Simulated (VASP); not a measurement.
Wanted: the native input for a VASP 6.6.1 run.

* Task: single point
* Functional: PBE
* Potentials or basis: VASP PAW PBE potentials, release 64 (Ti_sv, O)
* Cutoff: 600 eV
* k mesh: 10 × 10 × 10
* Occupations: gaussian, width 0.02 eV
* Spin: no spin polarisation
* Dipole correction: no
* Further INCAR settings: ALGO = Normal; EDIFF = 1e-06; NBANDS = 33

The structure of TiO2 lies in POSCAR:

```
TiO2
1.0
   -1.8992819863      1.8992819863      4.8512681368
    1.8992819863     -1.8992819863      4.8512681368
    1.8992819863      1.8992819863     -4.8512681368
Ti O
2 4
Direct
    0.0000000000      0.0000000000      0.0000000000
    0.7500000000      0.2500000000      0.5000000000
    0.2064161402      0.2064161402      0.0000000000
    0.9564161402      0.4564161402      0.5000000000
    0.5435838598      0.0435838598      0.5000000000
    0.7935838598      0.7935838598      0.0000000000
```

One way to write it, as run:

INCAR

```
PREC = Accurate ; ENCUT = 600
EDIFF = 1E-6 ; ISMEAR = 0
SIGMA = 0.02 ; LREAL = F
LASPH = T ; NELM = 120
ALGO = Normal ; ISIF = 2
LWAVE = F ; LCHARG = F
GGA = PE ; NBANDS = 33
GGA_COMPAT = F
```

KPOINTS

```
regular mesh
0
Gamma
  10 10 10
```

Potentials or basis: VASP PAW PBE potentials, release 64 (Ti_sv, O).

Run with:

```sh
$ cat potpaw_PBE.64/Ti_sv/POTCAR potpaw_PBE.64/O/POTCAR > POTCAR
$ mpirun -np 1 vasp_std > vasp.out
```

Results of the run:

| Property | Result |
| --- | --- |
| Pressure | 0.5 GPa |
| Largest force | 0.019 eV/Å |
| Band gap on the k mesh | 2.11 eV (least direct gap 2.41 eV) |

It took 15 min on 1 thread of Oxide Virtual Turin-like Processor, on a shared host, peak memory 0.44 GiB.
